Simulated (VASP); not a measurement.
A run of VASP 6.6.1 is set up as follows.

File INCAR:

```
SYSTEM = AlCo
ALGO = Normal
DIPOL = 0.5 0.5 0.500
EDIFF = 1E-6
ENCUT = 520
GGA = PE
IDIPOL = 3
ISIF = 2
ISMEAR = -1
LASPH = .TRUE.
LCHARG = .FALSE.
LDIPOL = .TRUE.
LREAL = .FALSE.
LWAVE = .FALSE.
NBANDS = 34
NELM = 100
PREC = Accurate
SIGMA = 0.1
```

File KPOINTS:

```
k-points
0
G
  13 9 1
  0 0 0
```

File POSCAR:

```
AlCo
1.0
    2.8528193276      0.0000000000      0.0000000000
    0.0000000000      4.0344957842      0.0000000000
    0.0000000000      0.0000000000     22.0517000000
Co Al
4 4
Direct
    0.7500000000      0.0000000000      0.3627828313
    0.7500000000      0.5000000000      0.4542609434
    0.7500000000      0.0000000000      0.5457390560
    0.7500000000      0.5000000000      0.6372171687
    0.2500000000      0.5000000000      0.3627828313
    0.2500000000      0.0000000000      0.4542609434
    0.2500000000      0.5000000000      0.5457390560
    0.2500000000      0.0000000000      0.6372171687
```

Potentials or basis: VASP PAW PBE potentials, release 64 (Co, Al).

Command:

```sh
$ cat potpaw_PBE.64/Co/POTCAR potpaw_PBE.64/Al/POTCAR > POTCAR
$ mpirun -np 1 vasp_std > vasp.out
```

(1) Predict the largest force.

(2) What does it give for the band gap on the k mesh?

Results:

(1) 0.593 eV/Å.

(2) zero (bands 24 and 25 overlap by 0.92 eV).

Caveat: the run has no spin polarisation.

Timing: the PBE single point behind this (8 atoms in its input) needed 6.2 min of wall time on one MPI rank of Intel Xeon Platinum 8488C (Sapphire Rapids). The host was shared, so the time is rough.
